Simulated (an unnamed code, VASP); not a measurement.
**MnPt2 in VASP and in the unnamed code**

File INCAR:

```
SYSTEM = MnPt2
PREC = Accurate
ENCUT = 600
EDIFF = 1E-6
ISMEAR = -1
SIGMA = 0.05
LREAL = .FALSE.
LASPH = .TRUE.
NELM = 150
ALGO = Fast
ISIF = 3
LWAVE = .FALSE.
LCHARG = .FALSE.
ISPIN = 2
MAGMOM = 0 0 4
LORBIT = 11
LMAXMIX = 4
GGA = PS
IBRION = 2
NSW = 60
EDIFFG = -0.01
```

Contents of KPOINTS:

```
Automatic mesh
0
G
  11 11 4
  0 0 0
```

POSCAR

```
MnPt2
1.0
    2.8584044518      0.0000000000      0.0000000000
   -1.4292022259      2.4754508696      0.0000000000
    0.0000000000      0.0000000000      6.5325040000
Pt Mn
2 1
Direct
    0.6666666667      0.3333333333      0.3162060000
    0.3333333333      0.6666666667      0.6837940000
    0.0000000000      0.0000000000      0.0000000000
```

Contents of input.yaml:

```yaml
crystal:
  lattice:
    - [2.8584044518, 0.0, 0.0]
    - [-1.4292022259, 2.4754508696, 0.0]
    - [0.0, 0.0, 6.532504]
  atoms:
    - { symbol: Pt, position: [0.6666666667, 0.3333333333, 0.316206] }
    - { symbol: Pt, position: [0.3333333333, 0.6666666667, 0.683794] }
    - { symbol: Mn, position: [0.0, 0.0, 0.0], spin: 4.0 }
hamiltonian:
  xc: pbesol
  pseudopotentials: { kind: paw }
magnetization:
  spin_polarized: true
kpoints:
  mp_grid: { grid: [11, 11, 4] }
scf:
  occupations: { method: fermi_dirac, width: 0.05 }
output:
  forces: true
  stress: true
  eigenvalues: true
relax:
  f_tol: 0.01
  max_steps: 40
  cell: { stress_tol: 0.05 }
```

Alike in both runs: task relaxation of cell and atoms; functional PBEsol; k mesh 11 × 11 × 4; occupations fermi-dirac, width 0.05 eV; collinear spin.

```csv
,VASP,unnamed code
version,VASP 6.6.1,unnamed code
potentials or method,"VASP PAW PBE potentials, release 64 (Pt, Mn_pv)",unnamed-code PAW
plane-wave cutoff (eV),600,420
valence electrons in the cell,33,51
```

The unnamed code gave:

| Quantity | Value |
| --- | --- |
| gap on the k mesh at the Fermi level, each at its own relaxed structure (eV) | none |
| net moment per atom (μB) | 1.38 |
| size of the moment on the site where the two differ most (μB) | 3.47 |
| relaxed volume (Å³/atom) | 14.54 |
| relaxed length of the cell vector where the two differ most in proportion (Å) | 6.546 |

Which values does VASP return?

gap on the k mesh at the Fermi level, each at its own relaxed structure (eV): none; net moment per atom (μB): 1.39; size of the moment on the site where the two differ most (μB): 3.50; relaxed volume (Å³/atom): 14.53; relaxed length of the cell vector where the two differ most in proportion (Å): 6.549.

VASP's potentials were made for PBE, not for PBEsol. Site moments also hang on the region over which each program counts them. A gap of «none» marks a metal or a gap that the smearing closes. VASP's potentials hold 33 valence electrons a cell and the unnamed code's 51, so a difference there can come from the potentials and not from the codes.

Spin-orbit coupling is off throughout. Noted on the unnamed code's run: the plane-wave basis is chosen anew once the cell has moved, so the energies of steps on either side of that aren't comparable.

Run times:

|  | VASP | unnamed code |
| --- | --- | --- |
| wall time | not given | 103 s |
| run on | 1 core | 2 threads |
| processor | Intel Xeon 8259CL | Intel Xeon at 2.5 GHz (Skylake/Cascade Lake) |
| launch command | `mpirun -np 1 vasp_std > vasp.out` | `dft run input.yaml --threads 2 --pin off --max-ram 5632MiB --backend cpu --events-out ev --progress --plain --runs-dir out` |

Each time is that of a single run on a host shared with other jobs, which can slow it. The unnamed code's time covers its whole relaxation, of 7 steps. The unnamed code was a development build. These times show the scale of the cost.
